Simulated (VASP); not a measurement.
Input of a VASP 6.6.1 run:

INCAR

```
SYSTEM = Al16HRu16
ALGO = Normal ; EDIFF = 1E-6
ENCUT = 520 ; GGA = PE
ISIF = 2 ; ISMEAR = 1
LASPH = .TRUE. ; LCHARG = .FALSE.
LREAL = Auto ; LUSENCCL = .FALSE.
LWAVE = .FALSE. ; NBANDS = 158
NELM = 80 ; PREC = Accurate
SIGMA = 0.1
```

Contents of KPOINTS:

```
k-points
0
G
  4 4 4
  0 0 0
```

Contents of POSCAR:

```
Al16HRu16
1.0
    0.0000000000      6.0068828200      6.0068828200
    6.0068828200      0.0000000000      6.0068828200
    6.0068828200      6.0068828200      0.0000000000
Al Ru H
16 16 1
Direct
    0.0007183800      0.0001341700     -0.0013912300
    0.2471805400      0.2491788500      0.2508610600
    0.0008525400      0.0028451900      0.4971895700
    0.2498936600      0.2493086800      0.7494316400
    0.0007669600      0.4993192500     -0.0005980000
    0.2508427500      0.7482700200      0.2496313300
    0.0007979100      0.4993366900      0.4984852500
    0.2508658700      0.7482904800      0.7492396200
    0.5017584400     -0.0008226000     -0.0012773600
    0.7507087300      0.2492564200      0.2494634500
    0.5017342500     -0.0008416600      0.4983688500
    0.7506880600      0.2492287500      0.7485933200
    0.5049240400      0.5026479900     -0.0047244500
    0.7728395500      0.7634626500      0.2309090100
    0.4865640300      0.4771892400      0.5171848800
    0.7473774400      0.7451034200      0.7528223400
    0.1263836900      0.1236453400      0.1239345100
    0.3748459200      0.3726978200      0.3717310200
    0.1263640000      0.1236616500      0.6241219100
    0.3748328000      0.3726980800      0.8787961600
    0.1325696600      0.6219100100      0.1217505900
    0.3763829600      0.8736384500      0.3740209900
    0.1210207500      0.6262129800      0.6253933200
    0.3745374300      0.8754900500      0.8740248100
    0.6238122100      0.1290033700      0.1226023400
    0.8715241000      0.3785044100      0.3740230500
    0.6281169700      0.1174577500      0.6262031700
    0.8754921200      0.3745333700      0.8740117600
    0.6258641700      0.6241582800      0.1317911800
    0.8773260600      0.8751930300      0.3763028200
    0.6259071700      0.6241178500      0.6164031100
    0.8773291300      0.8751823000      0.8692462400
    0.5761829900      0.6738085800      0.3740465900
```

Potentials or basis: VASP PAW PBE potentials, release 64 (Al, Ru_pv, H).

The run is started by

```bash
$ cat potpaw_PBE.64/Al/POTCAR potpaw_PBE.64/Ru_pv/POTCAR potpaw_PBE.64/H/POTCAR > POTCAR
$ mpirun -np 1 vasp_std > vasp.out
```

Task: What does it give for the band gap on the k mesh?

Result: Zero (an odd number of electrons rules out a gap without spin polarisation).

Task: Predict the pressure.

Result: 1.4 GPa.

Task: Estimate the largest force.

Result: 0.066 eV/Å.

Forces on the atoms (eV/Å):
```
Al   0.005 -0.006 -0.025
Al  -0.015  0.015 -0.058
Al  -0.015  0.015  0.058
Al   0.005 -0.006  0.025
Al  -0.011 -0.006 -0.015
Al   0.005 -0.002  0.018
Al   0.010  0.011 -0.017
Al   0.006 -0.002  0.016
Al   0.005 -0.003 -0.018
Al  -0.011 -0.006  0.015
Al   0.006 -0.002 -0.016
Al   0.010  0.011  0.016
Al  -0.001  0.003  0.059
Al   0.003 -0.005  0.023
Al   0.002 -0.005 -0.025
Al  -0.001  0.003 -0.059
Ru  -0.003  0.007  0.000
Ru   0.007 -0.021 -0.018
Ru  -0.007  0.004  0.000
Ru   0.022 -0.008 -0.016
Ru  -0.021  0.022  0.020
Ru   0.047 -0.047  0.000
Ru  -0.008  0.008 -0.024
Ru   0.008 -0.010  0.000
Ru  -0.008  0.008  0.025
Ru   0.013 -0.016  0.000
Ru  -0.021  0.022 -0.020
Ru  -0.003  0.002  0.000
Ru  -0.041  0.000  0.000
Ru   0.021 -0.008  0.016
Ru  -0.003  0.034  0.000
Ru   0.007 -0.021  0.018
H   -0.009  0.006  0.002
```

Timing: the PBE single point behind this (33 atoms in its input) took 22 min on one NVIDIA H100 GPU, with one MPI rank of AMD EPYC 7R13 (Zen 3). The host and GPU were shared with other jobs, which can slow a run.
